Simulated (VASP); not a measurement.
A run of VASP 6.6.1 is set up as follows.

The input INCAR:

```
SYSTEM = Ti3Zn
PREC = Accurate ; ENCUT = 520
EDIFF = 1E-6 ; ISMEAR = 0
SIGMA = 0.15 ; LREAL = .FALSE.
LASPH = .TRUE. ; NELM = 60
ALGO = Fast ; ISIF = 2
LWAVE = .FALSE. ; LCHARG = .TRUE.
GGA = CA ; LELF = .TRUE.
LVHAR = .TRUE. ; NBANDS = 32
```

KPOINTS

```
regular mesh
0
G
  12 12 12
  0 0 0
```

The input POSCAR:

```
Ti3Zn
1.0
    3.8417031687      0.1040318517      0.1040318517
    0.1040318517      3.8417031687      0.1040318517
    0.1040318517      0.1040318517      3.8417031687
Ti Zn
3 1
Direct
    0.0000000000      0.5000000000      0.5000000000
    0.5000000000      0.0000000000      0.5000000000
    0.5000000000      0.5000000000      0.0000000000
    0.0000000000      0.0000000000      0.0000000000
```

Potentials or basis: VASP PAW LDA potentials, release 64 (Ti_sv, Zn).

Launch:

```console
$ cat potpaw_LDA.64/Ti_sv/POTCAR potpaw_LDA.64/Zn/POTCAR > POTCAR
$ mpirun -np 1 vasp_std > vasp.out
```

Estimate the pressure.

8.7 GPa.

Estimate the band gap on the k mesh.

zero (bands 24 and 25 overlap by 0.59 eV).

Stress tensor (GPa, compression positive):
```
 8.68 -5.31 -5.31
-5.31  8.68 -5.31
-5.31 -5.31  8.68
```

Caveat: the cell stands under pressure.

The LDA single point behind this (4 atoms in its input) took 7.4 min (wall time) on one MPI rank of Intel Xeon 6975P-C (Granite Rapids). The host was shared with other jobs, which can slow a run.
